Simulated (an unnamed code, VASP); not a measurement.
**One calculation of Sb2Te4O, two programs**

```
Sb Te O
1.0
    -3.44189    3.44189    4.02128
     3.44189   -3.44189    4.02128
     3.44189    3.44189   -4.02128
Sb Te O
2 4 1
Direct
  0.75000 0.25000 0.50000
  0.50000 0.50000 0.00000
  0.28748 0.39731 0.42612
  0.60269 0.02880 0.89017
  0.97120 0.86136 0.57388
  0.13864 0.71252 0.10983
  0.00000 0.00000 0.00000
```

Change from the starting cell: species swapped into the Al2CdSe4 type (I-4, No. 82).

Alike in both runs: functional PBE; k mesh 3 × 3 × 3; occupations gaussian, width 0.15 eV; no spin polarisation.

The unnamed code relaxed the structure, and its values are those at the end. VASP's run is a single point on that final structure, the one shown.

|  | VASP | unnamed code |
| --- | --- | --- |
| version | VASP 6.6.1 | unnamed code |
| potentials or method | VASP PAW PBE potentials, release 64 (Sb, Te, O), cutoff 600 eV | scalar-relativistic, plane waves, PAW |
| valence electrons in the cell | 40 | 100 |

```tsv
	VASP	unnamed code	unnamed code less VASP
gap on the k mesh at the Fermi level (eV)	none	none	-
pressure (GPa)	0.1	0.3	+0.16
rms of the force components (eV/Å)	0.028	0.033	+0.0045
```

A gap of «none» marks a metal or a gap that the smearing closes. VASP's potentials hold 40 valence electrons a cell and the unnamed code's 100, so a difference there can come from the potentials and not from the codes.

The k mesh is coarse, so the values compare programs but aren't converged. Neither program's run includes spin-orbit coupling.

Run times:

- unnamed code: 53 s of wall time on 1 thread of an Intel Xeon 6975P-C (Granite Rapids), started by `dft run input.yaml --threads 1 --pin off --max-ram 2560MiB --backend cpu --events-out ev --progress --plain --runs-dir out`.

Each run was timed once on a host shared with other jobs, which can slow it. The unnamed code's time covers its whole relaxation, of 12 steps. The unnamed code was a development build.
